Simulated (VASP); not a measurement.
# ZnAu (Pm-3m) in VASP: a series of runs, part 2 of 2

VASP 6.6.1. Earlier steps stand in the parts before.

## Step 5: Summary

```csv
task,cell,gap on the mesh (eV),pressure (GPa)
single point,"a = 3.110 Å, 2 atoms",none,10.6
single point,"a = 3.193 Å, 2 atoms",none,-0.3
relaxation of cell and atoms,"relaxed from a = 3.110 Å, 2 atoms",none,0.0
```

Alike in all rows: level PBE; potentials or basis VASP PAW PBE potentials, release 64 (Zn, Au); no spin polarisation; k mesh 6 × 6 × 6; cutoff (eV) 500; smearing gaussian 0.1 eV.

Caveats: spin-orbit coupling is left out, which moves the levels of the heavy elements.

Total energies depend on the potentials used, so only differences within one code and one set of settings carry meaning.

Run times: 3 timed runs behind this (inputs of 2 atoms) needed 7 to 17 s of wall time each, on one MPI rank of Intel Xeon Platinum 8488C (Sapphire Rapids). The hosts were shared with other jobs, which can slow a run.
